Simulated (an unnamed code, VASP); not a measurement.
**CsH in VASP and in the unnamed code**

The input POSCAR:

```
CsH
1.0
    0.1195500000      3.1880000000      3.1880000000
    3.3075500000      0.0000000000      3.3075500000
    3.1880000000      3.1880000000      0.1195500000
Cs H
1 1
Direct
    0.0000000000      0.0000000000      0.0000000000
    0.5000000000      0.5000000000      0.5000000000
```

The input INCAR.step1:

```
PREC = Accurate
ENCUT = 520
ISMEAR = 0
SIGMA = 0.05
LREAL = False
LASPH = True
NELM = 100
NBANDS = 12
GGA = PE
ALGO = Normal
EDIFF = 1E-4
LWAVE = True
LCHARG = False
```

File INCAR.step2:

```
PREC = Accurate
ENCUT = 520
EDIFF = 1E-7
ISMEAR = 0
SIGMA = 0.05
LREAL = False
LASPH = True
NELM = 100
ALGO = Normal
ISIF = 2
LWAVE = False
LCHARG = False
METAGGA = R2SCAN
LMIXTAU = True
NBANDS = 12
ISTART = 1
```

The input KPOINTS:

```
regular mesh
0
Gamma
  6 6 6
```

Input for the unnamed code:

```yaml
crystal:
  lattice:
    - [0.11955, 3.188, 3.188]
    - [3.30755, 0.0, 3.30755]
    - [3.188, 3.188, 0.11955]
  atoms:
    - { symbol: Cs, position: [0.0, 0.0, 0.0] }
    - { symbol: H, position: [0.5, 0.5, 0.5] }
basis:
  ecutwfc: 500
kpoints:
  mp_grid: { grid: [6, 6, 6] }
hamiltonian:
  xc: r2scan
scf:
  occupations: { method: gaussian, width: 0.05 }
output:
  forces: true
  stress: true
  eigenvalues: true
  write_density: true
  write_potential: true
  elf: true
  volumetric_format: npy
```

Change from the starting cell: strain +0.0750 x Voigt [0, 0, 0, 0, 1, 0], atoms carried along.

Alike in both runs: task single point; functional r2SCAN; k mesh 6 × 6 × 6; occupations gaussian, width 0.05 eV; no spin polarisation.

```csv
,VASP,unnamed code
version,VASP 6.6.1,unnamed code
potentials or method,"VASP PAW PBE potentials, release 64 (Cs_sv, H)","scalar-relativistic, plane waves, PAW"
plane-wave cutoff (eV),520,500
valence electrons in the cell,10,10
```

```csv
,VASP,unnamed code,unnamed code less VASP
gap on the k mesh at the Fermi level (eV),2.64,2.66,+0.018
least direct gap on the mesh (eV),2.65,2.67,+0.018
pressure (GPa),0.0,0.0,-0.03
"traceless stress, the component that is largest in VASP (GPa)",-0.36,-0.36,+0.001
```

VASP's potentials were made for PBE, not for r2SCAN.

Spin-orbit coupling is off throughout.

Time and hardware:

|  | VASP | unnamed code |
| --- | --- | --- |
| wall time | not given | 7.2 s |
| run on | 1 core | 1 thread |
| processor | AMD EPYC 7R13 (Zen 3) | Arm Neoverse V1 |
| launch command | `mpirun -np 1 vasp_std > vasp.out` | `dft run input.yaml --threads 1 --pin off --max-ram 2560MiB --backend cpu --events-out ev --progress --plain --runs-dir out` |

Each run was timed once on a host shared with other jobs, which can slow it. A run may also have computed things that aren't shown. The unnamed code was a development build. These times show the scale of the cost.
